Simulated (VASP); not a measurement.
The system is CsRe.

```
CELL_PARAMETERS angstrom
0.00000 3.12704 3.12704
3.12704 0.00000 3.12704
3.12704 3.12704 0.00000
ATOMIC_POSITIONS crystal
Cs 0.25000 0.25000 0.25000
Re 0.50000 0.50000 0.50000
```

The cell was generated, and may not be a known phase.

Base run:

```yaml
Program: VASP 6.6.1
Functional: PBE
Potentials_or_basis: VASP PAW PBE potentials, release 64 (Cs_sv, Re_sv_GW)
Cutoff: 560 eV
k_mesh: 16 × 16 × 16
Occupations: gaussian, width 0.1 eV
Spin: no spin polarisation
```

Its results: band gap on the k mesh zero (bands 12 and 13 overlap by 1.31 eV); pressure 1.8 GPa.

Question: The run is repeated on the same cell with these changes: potentials or basis from VASP PAW PBE potentials, release 64 (Cs_sv, Re_sv_GW) to VASP PAW PBE potentials, release 64 (Cs_sv, Re); cutoff from 560 eV to 600 eV; further incar settings from ALGO = Normal; EDIFF = 1e-06; NBANDS = 19 to ALGO = Normal; EDIFF = 1e-06; NBANDS = 15; valence electrons from 24 to 16. What comes out?

Answer: Band gap on the k mesh zero (bands 8 and 9 overlap by 1.31 eV); pressure 2.5 GPa.

Caveats: spin-orbit coupling is left out, which moves the levels of the heavy elements.

Run times: of two timed runs behind this (PBE single point; inputs of 2 atoms), the shorter took 2.2 min of wall time and the longer 2.5 min, on one MPI rank of Intel Xeon 8481C or Intel Xeon Platinum 8259CL (Skylake/Cascade Lake). Launch command: `mpirun -np 1 vasp_std > vasp.out`. The hosts were shared with other jobs.
